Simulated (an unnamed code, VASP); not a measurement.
## Bi in VASP and in the unnamed code

File INCAR:

```
PREC     = Accurate       # precision mode
ENCUT    = 520            # plane-wave cutoff, eV
EDIFF    = 1E-6           # SCF threshold, eV
ISMEAR   = -1             # smearing method
SIGMA    = 0.03           # smearing width, eV
LREAL    = False          # projectors in reciprocal space
LASPH    = True           # aspherical terms in the spheres
NELM     = 80             # most SCF steps
ALGO     = Normal         # electronic algorithm
ISIF     = 2              # what is computed and relaxed
LWAVE    = False          # write WAVECAR
LCHARG   = False          # write CHGCAR
GGA      = PE             # functional
NBANDS   = 22             # bands
```

File KPOINTS:

```
Automatic mesh
0
Gamma
  9 9 3
```

File POSCAR:

```
Bi
1.0
    4.5390002997      0.0000000000      0.0000000000
   -2.2695001499      3.9308895674      0.0000000000
    0.0000000000      0.0000000000     11.9472900000
Bi
2
Direct
    0.3333333333      0.6666666667      0.2500000000
    0.6666666667      0.3333333333      0.7500000000
```

Input for the unnamed code:

```yaml
crystal:
  lattice:
    - [4.5390002997, 0.0, 0.0]
    - [-2.2695001499, 3.9308895674, 0.0]
    - [0.0, 0.0, 11.94729]
  atoms:
    - { symbol: Bi, position: [0.3333333333, 0.6666666667, 0.25] }
    - { symbol: Bi, position: [0.6666666667, 0.3333333333, 0.75] }
kpoints:
  mp_grid: { grid: [9, 9, 3] }
  band_path:
    path:
      - [0.0, 0.0, 0.0]
      - [0.5, 0.0, 0.0]
      - [0.3333333333, 0.3333333333, 0.0]
      - [0.0, 0.0, 0.0]
      - [0.0, 0.0, 0.5]
      - [0.5, 0.0, 0.5]
      - [0.3333333333, 0.3333333333, 0.5]
      - [0.0, 0.0, 0.5]
      - [0.5, 0.0, 0.5]
    npoints: 5
scf:
  occupations: { method: fermi_dirac, width: 0.03 }
hamiltonian:
  xc: pbe
  pseudopotentials: { kind: all_electron, lapw: { basis_error: 0.0005 } }
output:
  forces: true
  stress: true
  eigenvalues: true
```

Change from the starting cell: zz strain of +1 %.

Alike in both runs: task single point; functional PBE; k mesh 9 × 9 × 3; occupations fermi-dirac, width 0.03 eV; no spin polarisation.

```csv
,VASP,unnamed code
version,VASP 6.6.1,unnamed code
potentials or method,"VASP PAW PBE potentials, release 64 (Bi_d), cutoff 520 eV","all-electron LAPW, scalar-relativistic"
```

The unnamed code gave:

| Property | Result |
| --- | --- |
| pressure (GPa) | -3.2 |
| traceless stress, the component that is largest in VASP (GPa) | 2.95 |

Question: What did VASP give for the same quantities?

Answer: Pressure (GPa): -3.3; traceless stress, the component that is largest in VASP (GPa): 2.95.

The unnamed code ran all-electron here, and VASP with PAW potentials.

Neither program's run includes spin-orbit coupling.

How long it took:

- unnamed code: 6.3 s of wall time on 1 thread of an Intel Xeon Platinum 8488C (Sapphire Rapids), started by `dft run input.yaml --threads 1 --pin off --max-ram 3072MiB --backend cpu --events-out ev --progress --plain --runs-dir out`.

Each run was timed once on a host shared with other jobs, which can slow it. A run may also have computed things that aren't shown. The unnamed code was a development build. These times show the scale of the cost.
